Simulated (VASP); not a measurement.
Crystal: PbO.

```
Pb O
1.0
     3.97440    0.00000    0.00000
     0.00000    3.97440    0.00000
     0.00000    0.00000    5.02200
Pb O
2 2
Direct
  0.00000 0.50000 0.23510
  0.50000 0.00000 0.76490
  0.00000 0.00000 0.00000
  0.50000 0.50000 0.00000
```

Base run:

* Program: VASP 6.6.1
* Functional: PBE
* Potentials or basis: VASP PAW PBE potentials, release 64 (Pb_d, O)
* Cutoff: 520 eV
* k mesh: 7 × 7 × 6
* Occupations: fermi-dirac, width 0.03 eV
* Spin: no spin polarisation

Its results: band gap on the k mesh 1.51 eV (least direct gap 2.32 eV); pressure 4.9 GPa; largest force 0.496 eV/Å.

Task: The run is repeated on the same cell with these changes: functional from PBE to r2SCAN. What comes out?

Result: Band gap on the k mesh 1.81 eV (least direct gap 2.71 eV); pressure 2.1 GPa; largest force 0.192 eV/Å.

Caveats: spin-orbit coupling is left out, which moves the levels of the heavy elements; the cell stands under pressure (at least some runs); the PAW data sets were made with another functional, which shifts forces and pressure a little (at least some runs).

A k mesh can miss the band edges.

Timing: of two timed runs behind this (inputs of 4 atoms), the shorter needed 90 s of wall time and the longer 5 min, on one MPI rank of AMD EPYC 7R13 (Zen 3). Launch command: `mpirun -np 1 vasp_std > vasp.out`. The hosts were shared with other jobs, which can slow a run.
